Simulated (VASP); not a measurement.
A run of VASP 6.6.1 is set up as follows.

INCAR

```
SYSTEM = Si3Os
PREC = Accurate ; ENCUT = 600
EDIFF = 1E-7 ; ISMEAR = 0
SIGMA = 0.1 ; LREAL = .False.
LASPH = .True. ; NELM = 120
ALGO = Normal ; ISIF = 3
LWAVE = .False. ; LCHARG = .False.
GGA = PE ; IBRION = 2
NSW = 90 ; EDIFFG = -0.04
GGA_COMPAT = .False. ; NELMIN = 4
```

KPOINTS

```
Automatic mesh
0
Gamma
  6 6 6
  0 0 0
```

File POSCAR:

```
Si3Os
1.0
    0.0000000000      3.2114490742      3.2114490742
    3.2114490742      0.0000000000      3.2114490742
    3.2114490742      3.2114490742      0.0000000000
Si Os
3 1
Direct
    0.5000000000      0.5000000000      0.5000000000
    0.2500000000      0.2500000000      0.2500000000
    0.7500000000      0.7500000000      0.7500000000
    0.0000000000      0.0000000000      0.0000000000
```

Potentials or basis: VASP PAW PBE potentials, release 64 (Si, Os).

The run is started by

```sh
$ cat potpaw_PBE.64/Si/POTCAR potpaw_PBE.64/Os/POTCAR > POTCAR
$ mpirun -np 1 vasp_std > vasp.out
```

Question: Estimate the space group after relaxing (to 0.1 Å).

Answer: Fm-3m (No. 225).

Question: What does it give for the relaxed cell?

Answer: a = 4.260 Å, b = 4.260 Å, c = 4.260 Å, α = 60.00°, β = 60.00°, γ = 60.00°.

Question: Predict the relaxed volume.

Answer: 13.66 Å³/atom.

The path:
```
step  energy change (eV)  largest force (eV/Å)  pressure (GPa)  volume (Å³)
   1              0.0000                0.0000          -21.87        66.24
   2             -0.1269                0.0000           40.03        46.85
   3             -0.9722                0.0000           -0.76        54.86
   4             -0.9727                0.0000           -0.05        54.65
```

Caveat: the volume moved by over 15 % at a fixed basis, so the end points are rough.

Time and hardware: the PBE cell relaxation behind this (4 atoms in its input) took 89 s of wall time on one MPI rank of Intel Xeon 8481C. The host was shared with other jobs.
